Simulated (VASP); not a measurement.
Input of a VASP 6.6.1 run:

The input POSCAR:

```
FrBr
1.0
    0.0000000000      4.1659638135      4.1659638135
    4.1659638135      0.0000000000      4.1659638135
    4.1659638135      4.1659638135      0.0000000000
Fr Br
1 1
Direct
    0.0000000000      0.0000000000      0.0000000000
    0.2500000000      0.2500000000      0.2500000000
```

Contents of INCAR.step1:

```
SYSTEM = FrBr
PREC = Accurate
ENCUT = 520
ISMEAR = 0
SIGMA = 0.05
LREAL = .False.
LASPH = .True.
NELM = 100
NBANDS = 15
GGA = PE
ALGO = Normal
EDIFF = 1E-4
LWAVE = .True.
LCHARG = .False.
```

INCAR.step2

```
SYSTEM = FrBr
PREC = Accurate
ENCUT = 520
EDIFF = 1E-7
ISMEAR = 0
SIGMA = 0.05
LREAL = .False.
LASPH = .True.
NELM = 100
ALGO = Normal
ISIF = 2
LWAVE = .False.
LCHARG = .False.
METAGGA = R2SCAN
LMIXTAU = .True.
NBANDS = 15
ISTART = 1
```

The input KPOINTS:

```
Automatic mesh
0
Gamma
  6 6 6
  0 0 0
```

Potentials or basis: VASP PAW PBE potentials, release 64 (Fr_sv, Br).

The run is started by

```console
$ cat potpaw_PBE.64/Fr_sv/POTCAR potpaw_PBE.64/Br/POTCAR > POTCAR
$ cp INCAR.step1 INCAR
$ mpirun -np 1 vasp_std > vasp.out
$ cp INCAR.step2 INCAR
$ mpirun -np 1 vasp_std > vasp.out
```

(1) What does it give for the band gap on the k mesh?

(2) Estimate the pressure.

Results:

(1) 4.21 eV (least direct gap 4.44 eV).

(2) 0.0 GPa.

Caveat: the PAW data sets were made with another functional, which shifts forces and pressure a little; spin-orbit coupling is left out, which moves the levels of the heavy elements.

Time and hardware: the r2SCAN single point behind this (2 atoms in its input) took 4 min (wall time) on one MPI rank of Intel Xeon Platinum 8259CL (Skylake/Cascade Lake). The host was shared with other jobs, which can slow a run.
